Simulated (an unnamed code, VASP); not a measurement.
This is a calculation of Os for VASP 6.6.1.

The input POSCAR:

```
Os
1.0
    2.6782863798      0.0000000000      0.0000000000
   -1.3391431899      2.3194640436      0.0000000000
    0.0000000000      0.0000000000      4.2315181138
Os
2
Direct
    0.6666666667      0.3333333333      0.7500000000
    0.3333333333      0.6666666667      0.2500000000
```

The input INCAR.step1:

```
SYSTEM = Os
ALGO     = Normal         ! electronic algorithm
EDIFF    = 1E-5           ! SCF threshold, eV
ENCUT    = 520            ! plane-wave cutoff, eV
GGA      = PE             ! functional
ISIF     = 2              ! what is computed and relaxed
ISMEAR   = -1             ! smearing method
LASPH    = .True.         ! aspherical terms in the spheres
LCHARG   = .False.        ! write CHGCAR
LREAL    = .False.        ! projectors in reciprocal space
LWAVE    = .True.         ! write WAVECAR
NBANDS   = 15             ! bands
NELM     = 60             ! most SCF steps
PREC     = Accurate       ! precision mode
SIGMA    = 0.05           ! smearing width, eV
```

Contents of INCAR.step2:

```
SYSTEM = Os
AEXX     = 1.0            ! exact-exchange fraction
AGGAC    = 0.0          
ALDAC    = 0.0          
ALGO     = Normal         ! electronic algorithm
EDIFF    = 1E-7           ! SCF threshold, eV
ENCUT    = 520            ! plane-wave cutoff, eV
GGA      = PE             ! functional
ISIF     = 2              ! what is computed and relaxed
ISMEAR   = -1             ! smearing method
ISTART   = 1            
LASPH    = .True.         ! aspherical terms in the spheres
LCHARG   = .False.        ! write CHGCAR
LHFCALC  = .True.         ! exact exchange
LREAL    = .False.        ! projectors in reciprocal space
LWAVE    = .False.        ! write WAVECAR
NBANDS   = 15             ! bands
NELM     = 60             ! most SCF steps
PREC     = Accurate       ! precision mode
PRECFOCK = Normal       
SIGMA    = 0.05           ! smearing width, eV
```

Contents of KPOINTS:

```
k-points
0
Gamma
  6 6 3
  0 0 0
```

Potentials or basis: VASP PAW PBE potentials, release 64 (Os).

Run with:

```console
$ cat potpaw_PBE.64/Os/POTCAR > POTCAR
$ cp INCAR.step1 INCAR
$ mpirun -np 1 vasp_std > vasp.out
$ cp INCAR.step2 INCAR
$ mpirun -np 1 vasp_std > vasp.out
```

Problem. Set up the same calculation for the unnamed code. Potentials there: unnamed-code PAW.

Solution. As run (the cutoff follows the program's own potentials):

input.yaml

```yaml
crystal:
  lattice:
    - [2.6782863798, 0.0, 0.0]
    - [-1.3391431899, 2.3194640436, 0.0]
    - [0.0, 0.0, 4.2315181138]
  atoms:
    - { symbol: Os, position: [0.6666666667, 0.3333333333, 0.75] }
    - { symbol: Os, position: [0.3333333333, 0.6666666667, 0.25] }
hamiltonian:
  xc: hf
  pseudopotentials: { kind: paw }
kpoints:
  mp_grid: { grid: [6, 6, 3] }
scf:
  occupations: { method: fermi_dirac, width: 0.05 }
output:
  forces: true
  stress: true
  eigenvalues: true
```

Potentials or basis: unnamed-code PAW.

The run is started by

```console
$ dft run input.yaml --threads 2 --pin off --max-ram 5632MiB --backend cpu --events-out ev --progress --plain --runs-dir out
```

Both were run:

|  | VASP | unnamed code | unnamed code less VASP |
| --- | --- | --- | --- |
| gap on the k mesh at the Fermi level (eV) | none | none | - |
| pressure (GPa) | 29.0 | 24.4 | -4.61 |
| traceless stress, the component that is largest in VASP (GPa) | -7.46 | -9.64 | -2.184 |

VASP's potentials were made for PBE, not for HF. A gap of «none» marks a metal or a gap that the smearing closes. The functional is the same, so the differences come from potentials, cutoffs and numerics. VASP's potentials hold 16 valence electrons a cell and the unnamed code's 32, so a difference there can come from the potentials and not from the codes.

The k mesh is coarse, so the values compare programs but aren't converged. Spin-orbit coupling is off throughout.

Time and hardware:

- unnamed code: 20 s of wall time on 2 threads of an AMD EPYC 7B13 (Zen 3), started by `dft run input.yaml --threads 2 --pin off --max-ram 5632MiB --backend cpu --events-out ev --progress --plain --runs-dir out`.

Each run was timed once on a host shared with other jobs, which can slow it. A run may also have computed things that aren't shown. The unnamed code was a development build. These times show the scale of the cost.
